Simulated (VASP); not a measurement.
# Si7Ge (P1) in VASP: further runs, part 2 of 2

VASP 6.6.1. The steps go on from the part before.

### 3 Single point, r2SCAN (the part above a cut slid along it)

Input file POSCAR:

```
Si7Ge
1.0
    0.0000000000     -5.4679684317      0.0000000000
    0.0000000000      0.0000000000     -5.4679684317
   10.9359368634     -1.6403905295      0.0000000000
Si Ge
14 2
Direct
    0.7286346281      0.7475692418      0.0631153791
    0.5786346281      0.7475692418      0.5631153791
    0.2189300000      0.5000000000      0.9369000000
    0.3689300000      0.5000000000      0.4369000000
    0.4439300000      0.0000000000      0.1869000000
    0.2939300000      0.0000000000      0.6869000000
   -0.0560700000      0.5000000000      0.1869000000
   -0.2060700000      0.5000000000      0.6869000000
    0.6543638555      0.2524307582      0.3106846209
    0.5043638555      0.2524307582      0.8106846209
    0.1592253719      0.7475692418      0.3106846209
    0.0092253719      0.7475692418      0.8106846209
    0.2334961445      0.2524307582      0.0631153791
    0.0834961445      0.2524307582      0.5631153791
   -0.2810700000      0.0000000000      0.9369000000
   -0.1310700000      0.0000000000      0.4369000000
```

Input file INCAR.step1:

```
SYSTEM = Si7Ge
ALGO = Normal
EDIFF = 1E-4
ENCUT = 520
GGA = PE
ISMEAR = 0
KPAR = 4
LASPH = .True.
LCHARG = .False.
LREAL = Auto
LWAVE = .True.
NBANDS = 56
NELM = 100
PREC = Accurate
SIGMA = 0.05
```

Input file INCAR.step2:

```
SYSTEM = Si7Ge
ALGO = Normal
EDIFF = 1E-7
ENCUT = 520
ISIF = 2
ISMEAR = 0
ISTART = 1
KPAR = 4
LASPH = .True.
LCHARG = .False.
LMIXTAU = .True.
LREAL = Auto
LWAVE = .False.
METAGGA = R2SCAN
NBANDS = 56
NELM = 100
PREC = Accurate
SIGMA = 0.05
```

Input file KPOINTS:

```
k-points
0
Gamma
  6 6 3
  0 0 0
```

Potentials or basis: VASP PAW PBE potentials, release 64 (Si, Ge_d).

Run with:

```bash
> cat potpaw_PBE.64/Si/POTCAR potpaw_PBE.64/Ge_d/POTCAR > POTCAR
> cp INCAR.step1 INCAR
> mpirun -np 4 vasp_std > vasp.out
> cp INCAR.step2 INCAR
> mpirun -np 4 vasp_std > vasp.out
```

OUTCAR:

```text
SYSTEM = Si7Ge
   EDIFF = 1E-7
   ENCUT = 520
   ISIF = 2
   ISMEAR = 0
   ISTART = 1
   LASPH = .True.
   LREAL = Auto
   METAGGA = R2SCAN
   NELM = 100
   PREC = Accurate

 ion  position               nearest neighbor table
   1  0.729  0.748  0.063-  15 1.97   7 2.36   5 2.36  12 2.98   3 3.14
   2  0.579  0.748  0.563-   8 2.36   4 2.36   6 2.36  16 2.39
   3  0.219  0.500  0.937-  13 1.95  10 2.36  12 2.36   7 2.94   1 3.14
   4  0.369  0.500  0.437-  14 2.36   9 2.36   2 2.36  11 2.36
   5  0.444  0.000  0.187-   9 2.36  13 2.36  11 2.36   1 2.36  15 2.94
   6  0.294  0.000  0.687-  10 2.36  14 2.36  12 2.36   2 2.36
   7  0.944  0.500  0.187-  11 2.36   1 2.36   9 2.36  13 2.36   3 2.94
   8  0.794  0.500  0.687-  12 2.36   2 2.36  10 2.36  14 2.36
   9  0.654  0.252  0.311-   5 2.36   4 2.36   7 2.36  16 2.39
  10  0.504  0.252  0.811-   6 2.36   3 2.36   8 2.36  15 2.39  13 2.96
  11  0.159  0.748  0.311-   7 2.36   4 2.36   5 2.36  16 2.39
  12  0.009  0.748  0.811-   8 2.36   3 2.36   6 2.36  15 2.39   1 2.98
  13  0.233  0.252  0.063-   3 1.95   5 2.36   7 2.36  10 2.96
  14  0.083  0.252  0.563-   6 2.36   4 2.36   8 2.36  16 2.39
  15  0.719  0.000  0.937-   1 1.97  12 2.39  10 2.39   5 2.94
  16  0.869  0.000  0.437-   2 2.39  11 2.39  14 2.39   9 2.39

  LATTYP: Found a simple monoclinic cell.
 ALAT       =     5.4679684317
 B/A-ratio  =     1.0000000000
 C/A-ratio  =     2.0223748416
 COS(beta)  =    -0.1483404529

  Lattice vectors:

 A1 = (   0.0000000000,  -5.4679684317,   0.0000000000)
 A2 = (   0.0000000000,   0.0000000000,   5.4679684317)
 A3 = ( -10.9359368634,   1.6403905295,   0.0000000000)

Analysis of symmetry for initial positions (statically):
=====================================================================
 Subroutine PRICEL returns:
 Original cell was already a primitive cell.

 Routine SETGRP: Setting up the symmetry group for a
 simple monoclinic supercell.

 Subroutine GETGRP returns: Found  1 space group operations
[... 170 lines left out ...]
   METAGGA = R2SCAN    functional components
   LHFCALC =     F    Hartree Fock is set to
   AEXX    =    0.0000 exact exchange contribution
   IVDW    =     0    specifies the selected vdW correction
   LEPSILON=     F    determine dielectric tensor
   LRPA    =     F    only Hartree local field effects (RPA)
 non-spin polarized calculation
 Gauss-broadening in eV      SIGMA  =   0.05
  energy-cutoff  :      520.00
  volume of cell :      326.97
 maximum number of plane-waves:      8840
 NGX is ok and might be reduce to    42

 number of electron      84.0000005 magnetization

 Free energy of the ion-electron system (eV)
  ---------------------------------------------------
  ext. energy  EPLUGINS =         0.00000000
  ---------------------------------------------------
  free energy    TOTEN  =      -143.50895382 eV

  energy without entropy =     -143.50646032  energy(sigma->0) =     -143.50770707

 E-fermi :   5.7784     XC(G=0):  -9.9851

 val. band max:        5.7715035464   @ k =   0.0000   0.1667  -0.3333
 cond. band min:       5.8030913178   @ k =   0.5000   0.5000  -0.0000
 fundamental gap:      0.0315877713
 Fermi energy:         5.7783831231

 k-point     1 :       0.0000    0.0000    0.0000
  band No.  band energies     occupation
      1     -19.7157      2.00000
      2     -19.6080      2.00000
      3     -19.5897      2.00000
      4     -19.5594      2.00000
      5     -19.5420      2.00000
      6     -19.2701      2.00000
[... 1357 lines left out ...]
     53       9.6940      0.00000
     54       9.7859      0.00000

 [... further k-points ...]

 [bands above 54 left out]

------------------------ aborting loop because EDIFF is reached ----------------------------------------

  FORCE on cell =-STRESS in cart. coord.  units (eV):
  Direction    XX          YY          ZZ          XY          YZ          ZX
  --------------------------------------------------------------------------------------
  -------------------------------------------------------------------------------------
  Total       19.7591623      1.0965787      4.6585772      6.4573145     -0.5592628      7.9622415
  in kB       96.8213466      5.3733163     22.8273706     31.6413152     -2.7404287     39.0155685
  external PRESSURE =      41.6740112 kB  Pullay stress =       0.0000000 kB

 VOLUME and BASIS-vectors are now :
 -----------------------------------------------------------------------------
  energy-cutoff  :      520.00
  volume of cell :      326.97
      direct lattice vectors                 reciprocal lattice vectors
     0.000000000 -5.467968432  0.000000000    -0.027432492 -0.182883280  0.000000000
     0.000000000  0.000000000 -5.467968432     0.000000000  0.000000000 -0.182883280
    10.935936863 -1.640390530  0.000000000     0.091441640  0.000000000  0.000000000

 POSITION                                       TOTAL-FORCE (eV/Angst)
 -----------------------------------------------------------------------------------
      0.69023     -4.08769     -4.08769         5.246824      0.368265      3.809486
      6.15819     -4.08769     -4.08769         0.041666      0.132146     -0.116964
     10.24588     -2.73398     -2.73398        -4.742399     -0.284739     -3.290951
      4.77791     -2.73398     -2.73398        -0.017513     -0.083023      0.139492
      2.04393     -2.73398      0.00000         0.564411     -0.048849      0.404851
      7.51190     -2.73398      0.00000        -0.133026     -0.359111      0.324729
[... 8 lines left out ...]
     10.24588     -5.46797      0.00000        -5.182364     -0.242985     -4.064271
      4.77791     -5.46797      0.00000        -0.020770     -0.092694      0.145877
 -----------------------------------------------------------------------------------
    total drift:                                0.005005     -0.009672     -0.004353

  FREE ENERGIE OF THE ION-ELECTRON SYSTEM (eV)
  ---------------------------------------------------
  free  energy   TOTEN  =      -143.5089538210 eV

  energy  without entropy=     -143.5064603220  energy(sigma->0) =     -143.50770707
```

OUTCAR.step1:

```text
SYSTEM = Si7Ge
   EDIFF = 1E-4
   ENCUT = 520
   GGA = PE
   ISMEAR = 0
[... 1642 lines left out ...]
      2.04393     -2.73398      0.00000         0.543626     -0.058912      0.375393
      7.51190     -2.73398      0.00000        -0.127230     -0.336659      0.305801
[... 8 lines left out ...]
     10.24588     -5.46797      0.00000        -5.054564     -0.101876     -4.320872
      4.77791     -5.46797      0.00000        -0.027646     -0.091905      0.148450
 -----------------------------------------------------------------------------------
    total drift:                               -0.000041     -0.010185      0.005157

  FREE ENERGIE OF THE ION-ELECTRON SYSTEM (eV)
  ---------------------------------------------------
  free  energy   TOTEN  =       -78.2916830669 eV

  energy  without entropy=      -78.2883268043  energy(sigma->0) =      -78.29000494
```

OSZICAR.step1:

```text
N       E                     dE             d eps       ncg     rms          rms(c)
DAV:   1     0.579854687291E+03    0.57985E+03   -0.33869E+04  8440   0.194E+03
DAV:   2     0.217722212914E+02   -0.55808E+03   -0.52459E+03  6544   0.555E+02
DAV:   3    -0.738951515388E+02   -0.95667E+02   -0.92059E+02  7360   0.137E+02
DAV:   4    -0.801756806990E+02   -0.62805E+01   -0.62087E+01  7952   0.428E+01
DAV:   5    -0.803790956778E+02   -0.20341E+00   -0.20300E+00  7912   0.742E+00    0.139E+01
DAV:   6    -0.787268812687E+02    0.16522E+01   -0.16662E+00  7696   0.435E+00    0.821E+00
DAV:   7    -0.783062163715E+02    0.42066E+00   -0.25670E+00  7808   0.481E+00    0.122E+00
DAV:   8    -0.782894305988E+02    0.16786E-01   -0.33546E-01  7336   0.255E+00    0.830E-01
DAV:   9    -0.782912567098E+02   -0.18261E-02   -0.25920E-02  8248   0.618E-01    0.385E-01
DAV:  10    -0.782912497398E+02    0.69699E-05   -0.43965E-03  7536   0.259E-01    0.154E-01
DAV:  11    -0.782916570007E+02   -0.40726E-03   -0.12228E-03  7760   0.128E-01    0.584E-02
DAV:  12    -0.782916830669E+02   -0.26066E-04   -0.12157E-04  4928   0.565E-02
   1 F= -.78291683E+02 E0= -.78290005E+02  d E =-.335626E-02
```

Wall time 33 min (4 MPI ranks of Oxide Virtual Turin-like, shared host); peak memory 0.82 GiB.

Results:

| Item | Value |
| --- | --- |
| Free energy | -143.5090 eV |
| Pressure | 4.2 GPa |
| Largest force | 6.590 eV/Å |
| Band gap on the k mesh | zero (bands 42 and 43 overlap by 0.39 eV) |

Forces on the atoms (eV/Å):
```
Si   5.247  0.368  3.809
Si   0.042  0.132 -0.117
Si  -4.742 -0.285 -3.291
Si  -0.018 -0.083  0.139
Si   0.564 -0.049  0.405
Si  -0.133 -0.359  0.325
Si   0.401 -0.143  0.343
Si  -0.130 -0.371  0.327
Si   0.087  0.424 -0.365
Si  -0.522  0.073 -0.325
Si   0.110  0.299 -0.281
Si  -0.595 -0.060 -0.190
Si   4.840  0.329  3.313
Si   0.052  0.059 -0.175
Ge  -5.182 -0.243 -4.064
Ge  -0.021 -0.093  0.146
```

Stress tensor (GPa, compression positive):
```
 9.68  3.16  3.90
 3.16  0.54 -0.27
 3.90 -0.27  2.28
```

Caveat: the cell differs from its parent crystal (the part above a cut slid along it); the stress differs along the axes, from 1 to 10 GPa; semilocal functionals underestimate gaps, and a narrow one can read as zero; the PAW data sets were made with another functional, which shifts forces and pressure a little.

The gap in the log of VASP goes by the Fermi energy; the results here count the filled bands.